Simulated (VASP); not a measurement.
# AlV2C (P6_3/mmc) in VASP: electric field gradients with r2SCAN

Aim: the electric field gradients of AlV2C with r2SCAN.

Everything below comes from runs of VASP 6.6.1. Logs are shortened: lines on timing, memory, paths and dates and some standing lists are left out, and cuts for length are marked.

## Step 1: The cell of the first run

Symmetry: P6_3/mmc, No. 194, hexagonal system. The conventional cell has a = 2.888 Å, b = 2.888 Å, c = 13.105 Å, α = 90.00°, β = 90.00°, γ = 120.00°. Within 3.7 Å of Al (site symmetry -6m2) lie 6 V at 2.72 Å and 6 Al at 2.89 Å and 6 C at 3.68 Å. V (site symmetry 3m) has 3 C at 2.02 Å and 3 Al at 2.72 Å and 9 V at 2.81 to 2.89 Å within 2.9 Å. Within 2.7 Å of C (site symmetry -3m) lie 6 V at 2.02 Å.

## Step 2: Electric field gradients, r2SCAN, collinear spin, ferromagnetic start

The input, POSCAR:

```
AlV2C
1.0
    2.8875990726      0.0000000000      0.0000000000
   -1.4437995363      2.5007341528      0.0000000000
    0.0000000000      0.0000000000     13.1048231100
Al V C
2 4 2
Direct
    0.3333333333      0.6666666667      0.2500000000
    0.6666666667      0.3333333333      0.7500000000
    0.3333333333      0.6666666667      0.5863842200
    0.6666666667      0.3333333333      0.4136157800
    0.6666666667      0.3333333333      0.0863842200
    0.3333333333      0.6666666667      0.9136157800
    0.0000000000      0.0000000000      0.0000000000
    0.0000000000      0.0000000000      0.5000000000
```

The input, INCAR.step1:

```
SYSTEM = AlV2C
PREC = Accurate
ENCUT = 520
ISMEAR = -1
SIGMA = 0.05
LREAL = .FALSE.
LASPH = .TRUE.
NELM = 150
ISPIN = 2
MAGMOM = 0 0 1.5 1.5 1.5 1.5 0 0
LMAXMIX = 4
NBANDS = 47
GGA = PE
ALGO = Normal
EDIFF = 1E-4
LWAVE = .TRUE.
LCHARG = .FALSE.
KPAR = 4
```

The input, INCAR.step2:

```
SYSTEM = AlV2C
PREC = Accurate
ENCUT = 520
EDIFF = 1E-8
ISMEAR = -1
SIGMA = 0.05
LREAL = .FALSE.
LASPH = .TRUE.
NELM = 150
ALGO = Normal
ISIF = 2
LWAVE = .FALSE.
LCHARG = .FALSE.
ISPIN = 2
MAGMOM = 0 0 1.5 1.5 1.5 1.5 0 0
LORBIT = 11
LMAXMIX = 4
METAGGA = R2SCAN
LMIXTAU = .TRUE.
LEFG = .TRUE.
NBANDS = 47
ISTART = 1
KPAR = 4
```

The input, KPOINTS:

```
regular mesh
0
G
  13 13 3
  0 0 0
```

Potentials or basis: VASP PAW PBE potentials, release 64 (Al, V_sv, C).

Started as:

```console
cat potpaw_PBE.64/Al/POTCAR potpaw_PBE.64/V_sv/POTCAR potpaw_PBE.64/C/POTCAR > POTCAR
cp INCAR.step1 INCAR
mpirun -np 4 vasp_std > vasp.out
cp INCAR.step2 INCAR
mpirun -np 4 vasp_std > vasp.out
```

OUTCAR:

```text
SYSTEM = AlV2C
   PREC = Accurate
   ENCUT = 520
   EDIFF = 1E-8
   ISMEAR = -1
   LREAL = .FALSE.
   LASPH = .TRUE.
   NELM = 150
   ISIF = 2
   ISPIN = 2
   LORBIT = 11
   METAGGA = R2SCAN
   ISTART = 1

 ion  position               nearest neighbor table
   1  0.333  0.667  0.250-   4 2.72   5 2.72   4 2.72   5 2.72   4 2.72   5 2.72
   2  0.667  0.333  0.750-   3 2.72   6 2.72   3 2.72   6 2.72   3 2.72   6 2.72
   3  0.333  0.667  0.586-   8 2.02   8 2.02   8 2.02   2 2.72   2 2.72   2 2.72   4 2.81   4 2.81
                             4 2.81
   4  0.667  0.333  0.414-   8 2.02   8 2.02   8 2.02   1 2.72   1 2.72   1 2.72   3 2.81   3 2.81
                             3 2.81
   5  0.667  0.333  0.086-   7 2.02   7 2.02   7 2.02   1 2.72   1 2.72   1 2.72   6 2.81   6 2.81
                             6 2.81
   6  0.333  0.667  0.914-   7 2.02   7 2.02   7 2.02   2 2.72   2 2.72   2 2.72   5 2.81   5 2.81
                             5 2.81
   7  0.000  0.000  0.000-   5 2.02   6 2.02   6 2.02   5 2.02   5 2.02   6 2.02
   8  0.000  0.000  0.500-   3 2.02   4 2.02   3 2.02   4 2.02   4 2.02   3 2.02

  LATTYP: Found a hexagonal cell.
 ALAT       =     2.8875990726
 C/A-ratio  =     4.5383111646

  Lattice vectors:

 A1 = (   2.8875990726,   0.0000000000,   0.0000000000)
 A2 = (  -1.4437995363,   2.5007341528,   0.0000000000)
 A3 = (   0.0000000000,   0.0000000000,  13.1048231100)

Analysis of symmetry for initial positions (statically):
=====================================================================
 Subroutine PRICEL returns:
 Original cell was already a primitive cell.

 Routine SETGRP: Setting up the symmetry group for a
 hexagonal supercell.

 Subroutine GETGRP returns: Found 24 space group operations
 (whereof 12 operations were pure point group operations)
 out of a pool of 24 trial point group operations.

The static configuration has the point symmetry D_3d.
 The point group associated with its full space group is D_6h.

Analysis of symmetry for dynamics (positions and initial velocities):
=====================================================================
 Subroutine PRICEL returns:
 Original cell was already a primitive cell.

 Routine SETGRP: Setting up the symmetry group for a
 hexagonal supercell.

 Subroutine GETGRP returns: Found 24 space group operations
 (whereof 12 operations were pure point group operations)
 out of a pool of 24 trial point group operations.

The dynamic configuration has the point symmetry D_3d.
 The point group associated with its full space group is D_6h.

Analysis of structural, dynamic, and magnetic symmetry:
=====================================================================
 Subroutine PRICEL returns:
 Original cell was already a primitive cell.

 Routine SETGRP: Setting up the symmetry group for a
 hexagonal supercell.

 Subroutine GETGRP returns: Found 24 space group operations
 (whereof 12 operations were pure point group operations)
 out of a pool of 24 trial point group operations.

The overall configuration has the point symmetry D_3d.
 The point group associated with its full space group is D_6h.

 Subroutine INISYM returns: Found 24 space group operations
 (whereof 12 operations are pure point group operations),
 and found     1 'primitive' translations

----------------------------------------------------------------------------------------

                                     Primitive cell

  volume of cell :      94.6315

  direct lattice vectors                    reciprocal lattice vectors
     2.887599073  0.000000000  0.000000000     0.346308464  0.199941285  0.000000000
    -1.443799536  2.500734153  0.000000000     0.000000000  0.399882570  0.000000000
     0.000000000  0.000000000 13.104823110     0.000000000  0.000000000  0.076307783

  length of vectors
     2.887599073  2.887599073 13.104823110     0.399882570  0.399882570  0.076307783

  position of ions in fractional coordinates (direct lattice)
     0.333333333  0.666666667  0.250000000
     0.666666667  0.333333333  0.750000000
[... 133 lines left out ...]
  free energy    TOTEN  =       -94.59570575 eV

  energy without entropy =      -94.55618646  energy(sigma->0) =      -94.57594611

 E-fermi :   9.6797     XC(G=0): -13.2056

 val. band max:        9.6631811139   @ k =   0.2308  -0.0000   0.0000
 cond. band min:       9.6916236383   @ k =   0.2308   0.1538   0.0000
 fundamental gap:      0.0284425244
 Fermi energy:         9.6796818593

 spin component 1

 k-point     1 :       0.0000    0.0000    0.0000
  band No.  band energies     occupation
      1     -57.4094      1.00000
      2     -57.4093      1.00000
      3     -57.3502      1.00000
      4     -57.3502      1.00000
      5     -30.3399      1.00000
      6     -30.3373      1.00000
[... 1141 lines left out ...]
     44      13.7367      0.00000
     45      14.9720      0.00000

 [... further k-points ...]

 spin component 2

 k-point     1 :       0.0000    0.0000    0.0000
  band No.  band energies     occupation
      1     -57.4094      1.00000
      2     -57.4093      1.00000
      3     -57.3502      1.00000
      4     -57.3502      1.00000
      5     -30.3399      1.00000
      6     -30.3373      1.00000
[... 1141 lines left out ...]
     44      13.7367      0.00000
     45      14.9720      0.00000

 [... further k-points ...]

 [bands above 45 left out]

------------------------ aborting loop because EDIFF is reached ----------------------------------------

  FORCE on cell =-STRESS in cart. coord.  units (eV):
  Direction    XX          YY          ZZ          XY          YZ          ZX
  --------------------------------------------------------------------------------------
  -------------------------------------------------------------------------------------
  Total       -0.2412695     -0.2412695     -0.0500812     -0.0000000      0.0000000      0.0000000
  in kB       -4.0848628     -4.0848628     -0.8479108     -0.0000000      0.0000000      0.0000000
  external PRESSURE =      -3.0058788 kB  Pullay stress =       0.0000000 kB

 VOLUME and BASIS-vectors are now :
 -----------------------------------------------------------------------------
  energy-cutoff  :      520.00
  volume of cell :       94.63
      direct lattice vectors                 reciprocal lattice vectors
     2.887599073  0.000000000  0.000000000     0.346308464  0.199941285  0.000000000
    -1.443799536  2.500734153  0.000000000     0.000000000  0.399882570  0.000000000
     0.000000000  0.000000000 13.104823110     0.000000000  0.000000000  0.076307783

 POSITION                                       TOTAL-FORCE (eV/Angst)
 -----------------------------------------------------------------------------------
     -0.00000      1.66716      3.27621        -0.000000     -0.000000     -0.000000
      1.44380      0.83358      9.82862         0.000000      0.000000      0.000000
     -0.00000      1.66716      7.68446         0.000000      0.000000     -0.076175
      1.44380      0.83358      5.42036         0.000000     -0.000000      0.076175
      1.44380      0.83358      1.13205         0.000000     -0.000000     -0.076175
     -0.00000      1.66716     11.97277        -0.000000      0.000000      0.076175
      0.00000      0.00000      0.00000         0.000000     -0.000000      0.000000
      0.00000      0.00000      6.55241         0.000000     -0.000000      0.000000
 -----------------------------------------------------------------------------------
    total drift:                               -0.000000      0.000000     -0.000000

  FREE ENERGIE OF THE ION-ELECTRON SYSTEM (eV)
  ---------------------------------------------------
  free  energy   TOTEN  =       -94.5957057510 eV

  energy  without entropy=      -94.5561864596  energy(sigma->0) =      -94.57594611

 Electric field gradients (V/A^2)
---------------------------------------------------------------------
 ion       V_xx      V_yy      V_zz      V_xy      V_xz      V_yz
---------------------------------------------------------------------
   1      17.537    17.537   -35.074     0.000     0.000    -0.000
   2      17.537    17.537   -35.074     0.000    -0.000     0.000
   3      -8.379    -8.381    16.760    -0.002    -0.000     0.000
   4      -8.379    -8.381    16.760    -0.002    -0.000     0.000
   5      -8.379    -8.381    16.760    -0.002     0.000    -0.000
   6      -8.379    -8.381    16.760    -0.002     0.000    -0.000
   7      -0.748    -0.748     1.496     0.000     0.000    -0.000
   8      -0.748    -0.748     1.496     0.000    -0.000     0.000
---------------------------------------------------------------------

 Electric field gradients after diagonalization (V/A^2)
 (convention: |V_zz| > |V_xx| > |V_yy|)
----------------------------------------------------------------------
 ion       V_xx      V_yy      V_zz     asymmetry (V_yy - V_xx)/ V_zz
----------------------------------------------------------------------
   1      17.537    17.537   -35.074       0.000
   2      17.537    17.537   -35.074       0.000
   3      -8.382    -8.378    16.760       0.000
   4      -8.382    -8.378    16.760       0.000
   5      -8.382    -8.378    16.760       0.000
   6      -8.382    -8.378    16.760       0.000
   7      -0.748    -0.748     1.496       0.000
   8      -0.748    -0.748     1.496       0.000
----------------------------------------------------------------------

           NMR quadrupolar parameters

 Cq : quadrupolar parameter    Cq=e*Q*V_zz/h
 eta: asymmetry parameters     (V_yy - V_xx)/ V_zz
 Q  : nuclear electric quadrupole moment in mb (millibarn)
----------------------------------------------------------------------
 ion       Cq(MHz)       eta       Q (mb)
----------------------------------------------------------------------
   1      -0.085       0.000       1.000
   2      -0.085       0.000       1.000
   3       0.041       0.000       1.000
   4       0.041       0.000       1.000
   5       0.041       0.000       1.000
   6       0.041       0.000       1.000
   7       0.004       0.000       1.000
   8       0.004       0.000       1.000
----------------------------------------------------------------------

 total charge

# of ion       s       p       d       tot
------------------------------------------
    1        0.418   0.413   0.000   0.830
    2        0.418   0.413   0.000   0.830
    3        2.268   6.292   3.126  11.687
    4        2.268   6.292   3.126  11.687
    5        2.268   6.292   3.126  11.687
    6        2.268   6.292   3.126  11.687
    7        0.921   1.581   0.000   2.501
    8        0.921   1.581   0.000   2.501
--------------------------------------------------
tot         11.751  29.154  12.506  53.411

 magnetization (x)

# of ion       s       p       d       tot
------------------------------------------
    1       -0.000  -0.000   0.000  -0.000
    2       -0.000  -0.000   0.000  -0.000
    3        0.000   0.000   0.000   0.000
    4        0.000   0.000   0.000   0.000
    5        0.000   0.000   0.000   0.000
    6        0.000   0.000   0.000   0.000
    7       -0.000  -0.000   0.000  -0.000
    8       -0.000  -0.000   0.000  -0.000
--------------------------------------------------
tot         -0.000  -0.000   0.000   0.000
```

Run time: 18 min. Hardware: 4 MPI ranks of Oxide Virtual Turin-like, shared host; peak memory 0.46 GiB.

What came out:

* Free energy: -94.5957 eV
* Pressure: -0.3 GPa
* Largest force: 0.076 eV/Å
* Band gap on the k mesh: zero (filled and empty bands overlap)
* Net moment: 0.00 μB per cell
* Largest electric field gradient by atom: Al -35.1; V +16.8; C +1.5 V/Å²
* Valence electrons inside the program's atomic spheres: Al 0.83; V 11.69; C 2.50

Forces on the atoms (eV/Å):
```
Al   0.000  0.000  0.000
Al   0.000  0.000  0.000
V    0.000  0.000 -0.076
V    0.000  0.000  0.076
V    0.000  0.000 -0.076
V    0.000  0.000  0.076
C    0.000  0.000  0.000
C    0.000  0.000  0.000
```

Stress tensor (GPa, compression positive):
```
-0.41  0.00  0.00
 0.00 -0.41  0.00
 0.00  0.00 -0.08
```

Levels at points of the mesh, in eV from the Fermi level:
Spin up:
```
           k point  band 31  band 32  band 33  band 34  band 35  band 36
(0.00, 0.00, 0.00)    -0.21    -0.21    -0.19    -0.19     0.55     0.55
```
Spin down:
```tsv
k point	band 31	band 32	band 33	band 34	band 35	band 36
(0.00, 0.00, 0.00)	-0.21	-0.21	-0.19	-0.19	0.55	0.55
```

Electric field gradients, principal values (V/Å²):
```csv
atom,least,middle,greatest (by size)
1 Al,17.537,17.537,-35.074
2 Al,17.537,17.537,-35.074
3 V,-8.378,-8.382,16.760
4 V,-8.378,-8.382,16.760
5 V,-8.378,-8.382,16.760
6 V,-8.378,-8.382,16.760
7 C,-0.748,-0.748,1.496
8 C,-0.748,-0.748,1.496
```

Caveat: the moments typed at the start vanished in this run; without QUAD_EFG the Cq values of the log hold for a quadrupole moment of 1 mb, not for the nuclei; the PAW data sets were made with another functional, which shifts forces and pressure a little.

The gap in the log of VASP goes by the Fermi energy; the results here count the filled bands.